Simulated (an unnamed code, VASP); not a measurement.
# PtS2: VASP beside the unnamed code

File POSCAR:

```
PtS2
1.0
    3.5432000000      0.0000000000      0.0000000000
   -1.7716000000      3.0685012107      0.0000000000
    0.0000000000      0.0000000000      5.0388000000
Pt S
1 2
Direct
    0.0000000000      0.0000000000      0.0000000000
    0.3333333333      0.6666666667      0.2270000000
    0.6666666667      0.3333333333      0.7730000000
```

The input INCAR.step1:

```
SYSTEM = PtS2
ALGO     = Normal         ! electronic algorithm
EDIFF    = 1E-5           ! SCF threshold, eV
EDIFFG   = -0.005         ! ionic threshold
ENCUT    = 550            ! plane-wave cutoff, eV
GGA      = PE             ! functional
GGA_COMPAT= .False.      
IBRION   = 2              ! ionic algorithm
ISIF     = 3              ! what is computed and relaxed
ISMEAR   = 0              ! smearing method
LASPH    = .True.         ! aspherical terms in the spheres
LCHARG   = .False.        ! write CHGCAR
LREAL    = .False.        ! projectors in reciprocal space
LWAVE    = .True.         ! write WAVECAR
NELM     = 120            ! most SCF steps
NELMIN   = 4            
NSW      = 100            ! ionic steps
PREC     = Accurate       ! precision mode
SIGMA    = 0.1            ! smearing width, eV
```

File INCAR.step2:

```
SYSTEM = PtS2
ALGO     = Normal         ! electronic algorithm
EDIFF    = 1E-7           ! SCF threshold, eV
EDIFFG   = -0.05          ! ionic threshold
ENCUT    = 550            ! plane-wave cutoff, eV
GGA_COMPAT= .False.      
IBRION   = 2              ! ionic algorithm
ISIF     = 3              ! what is computed and relaxed
ISMEAR   = 0              ! smearing method
ISTART   = 1            
LASPH    = .True.         ! aspherical terms in the spheres
LCHARG   = .False.        ! write CHGCAR
LMIXTAU  = .True.       
LREAL    = .False.        ! projectors in reciprocal space
LWAVE    = .False.        ! write WAVECAR
METAGGA  = R2SCAN         ! meta-GGA
NELM     = 120            ! most SCF steps
NELMIN   = 4            
NSW      = 100            ! ionic steps
PREC     = Accurate       ! precision mode
SIGMA    = 0.1            ! smearing width, eV
```

Contents of KPOINTS:

```
k-points
0
Gamma
  6 6 4
  0 0 0
```

Input for the unnamed code:

```yaml
crystal:
  lattice:
    - [3.5432, 0.0, 0.0]
    - [-1.7716, 3.0685012107, 0.0]
    - [0.0, 0.0, 5.0388]
  atoms:
    - { symbol: Pt, position: [0.0, 0.0, 0.0] }
    - { symbol: S, position: [0.3333333333, 0.6666666667, 0.227] }
    - { symbol: S, position: [0.6666666667, 0.3333333333, 0.773] }
basis:
  ecutwfc: 500
kpoints:
  mp_grid: { grid: [6, 6, 4] }
hamiltonian:
  xc: r2scan
scf:
  occupations: { method: gaussian, width: 0.1 }
output:
  forces: true
  stress: true
  eigenvalues: true
relax:
  adjacent_minimum: "off"
  f_tol: 0.05
  max_steps: 80
  cell: { stress_tol: 0.5 }
```

Alike in both runs: task relaxation of cell and atoms; functional r2SCAN; k mesh 6 × 6 × 4; occupations gaussian, width 0.1 eV; no spin polarisation.

```csv
,VASP,unnamed code
version,VASP 6.6.1,unnamed code
potentials or method,"VASP PAW PBE potentials, release 64 (Pt, S)","scalar-relativistic, plane waves, PAW"
plane-wave cutoff (eV),550,500
valence electrons in the cell,22,30
```

|  | VASP | unnamed code | unnamed code less VASP |
| --- | --- | --- | --- |
| gap on the k mesh at the Fermi level, each at its own relaxed structure (eV) | 1.51 | 1.47 | -0.044 |
| relaxed volume (Å³/atom) | 20.42 | 20.22 | -0.205 |
| relaxed length of the cell vector where the two differ most in proportion (Å) | 5.599 | 5.550 | -0.0490 |

VASP's potentials were made for PBE, not for r2SCAN. VASP's potentials hold 22 valence electrons a cell and the unnamed code's 30, so a difference there can come from the potentials and not from the codes.

Spin-orbit coupling is off throughout.

How long it took:

|  | VASP | unnamed code |
| --- | --- | --- |
| wall time | not given | 22 s |
| run on | 1 core | 1 thread |
| processor | Intel Xeon 8259CL | Arm Neoverse V2 |
| launch command | `mpirun -np 1 vasp_std > vasp.out` | `dft run input.yaml --threads 1 --pin off --max-ram 2560MiB --backend cpu --events-out ev --progress --plain --runs-dir out` |

Each time is that of a single run on a shared host, so it is rough. The unnamed code's time covers its whole relaxation, of 6 steps. The unnamed code was a development build.
